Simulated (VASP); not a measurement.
A run of VASP 6.6.1 is set up as follows.

Contents of INCAR:

```
PREC = Accurate ; ENCUT = 600
EDIFF = 1E-6 ; ISMEAR = 0
SIGMA = 0.2 ; LREAL = False
LASPH = True ; NELM = 200
ALGO = Normal ; ISIF = 2
LWAVE = False ; LCHARG = True
GGA = PE ; LELF = True
LVHAR = True ; NBANDS = 44
GGA_COMPAT = False ; LMAXMIX = 6
```

Contents of KPOINTS:

```
regular mesh
0
Gamma
  3 3 3
```

File POSCAR:

```
Ho2Sb2N
1.0
   -4.8378787840      4.8378787840      2.6075287505
    4.8378787840     -4.8378787840      2.6075287505
    4.8378787840      4.8378787840     -2.6075287505
Ho Sb N
4 4 2
Direct
    0.1718189089      0.1718189089      0.3436378179
    0.8281810911      0.8281810911      0.6563621821
    0.1718189089      0.8281810911      0.0000000000
    0.8281810911      0.1718189089      0.0000000000
    0.5000000000      0.1913076534      0.6913076534
    0.5000000000      0.8086923466      0.3086923466
    0.1913076534      0.5000000000      0.6913076534
    0.8086923466      0.5000000000      0.3086923466
    0.7500000000      0.2500000000      0.5000000000
    0.2500000000      0.7500000000      0.5000000000
```

Potentials or basis: VASP PAW PBE potentials, release 64 (Ho_3, Sb, N), 4f in core.

Launch:

```bash
$ cat potpaw_PBE.64/Ho_3/POTCAR potpaw_PBE.64/Sb/POTCAR potpaw_PBE.64/N/POTCAR > POTCAR
$ mpirun -np 1 vasp_std > vasp.out
```

Task: Predict the band gap on the k mesh.

Result: Zero (bands 33 and 34 overlap by 0.39 eV).

Task: Predict the pressure.

Result: 0.4 GPa.

Task: Predict the largest force.

Result: 0.086 eV/Å.

Forces on the atoms (eV/Å):
```
Ho  -0.061 -0.061  0.000
Ho   0.061  0.061  0.000
Ho   0.061 -0.061  0.000
Ho  -0.061  0.061  0.000
Sb   0.009  0.000  0.000
Sb  -0.009  0.000  0.000
Sb   0.000  0.009  0.000
Sb   0.000 -0.009  0.000
N    0.000  0.000  0.000
N    0.000  0.000  0.000
```

Caveat: the k points lie up to 0.46 Å⁻¹ apart; spin-orbit coupling is left out, which moves the levels of the heavy elements; the 4f electrons are frozen in the core, so they carry no moment and show no levels; the run has no spin polarisation. Spin polarisation is off, so any magnetic state and its effect on volume and gap are missing.

Timing: the PBE single point behind this (10 atoms in its input) needed 93 s (wall time) on one MPI rank of Intel Xeon 6975P-C (Granite Rapids). The host was shared with other jobs.
